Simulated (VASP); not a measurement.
# Ti2Hg: single point with PBE

The system is Ti2Hg.

```
Ti Hg
1.0
     3.81508    0.00000    0.00000
    -1.90754    3.30396    0.00000
     0.00000    0.00000    4.86174
Ti Hg
2 1
Direct
  0.33333 0.66667 0.50000
  0.33333 0.66667 0.00000
  0.00000 0.00000 0.50000
```

The cell was generated, and may not be a known phase.

| Quantity | Value |
| --- | --- |
| Program | VASP 6.6.1 |
| Task | single point |
| Functional | PBE |
| Potentials or basis | VASP PAW PBE potentials, release 64 (Ti_sv, Hg) |
| Cutoff | 520 eV |
| k mesh | 6 × 6 × 4 |
| Occupations | gaussian, width 0.1 eV |
| Spin | no spin polarisation |

```json
{
 "Pressure": "35.1 GPa",
 "Band gap on the k mesh": "zero (bands 18 and 19 overlap by 0.93 eV)"
}
```

Stress tensor (GPa, compression positive):
```
55.27  0.00  0.00
 0.00 55.27  0.00
 0.00  0.00 -5.23
```

Levels at points of the mesh, in eV from the Fermi level:
| k point | band 15 | band 16 | band 17 | band 18 | band 19 | band 20 | band 21 | band 22 |
| --- | --- | --- | --- | --- | --- | --- | --- | --- |
| (0.00, 0.00, 0.00) | -1.52 | -0.90 | -0.90 | -0.47 | -0.47 | -0.40 | -0.28 | 0.92 |
| (0.50, 0.00, 0.00) | -2.95 | -2.32 | -1.56 | -0.27 | 0.45 | 1.24 | 2.03 | 2.36 |
| (0.00, 0.00, 0.50) | -4.08 | -0.59 | -0.59 | 0.46 | 0.54 | 0.54 | 0.86 | 0.86 |
| (0.50, 0.00, 0.50) | -2.32 | -2.15 | -0.62 | 0.27 | 0.81 | 0.83 | 1.38 | 1.49 |

Wall time 18 s on 1 thread of Intel(R) Xeon(R) Platinum 8488C (Sapphire Rapids), on a shared host, peak memory 0.18 GiB.

Caveat: the stress differs along the axes, from -5 to 55 GPa; spin-orbit coupling is left out, which moves the levels of the heavy elements.
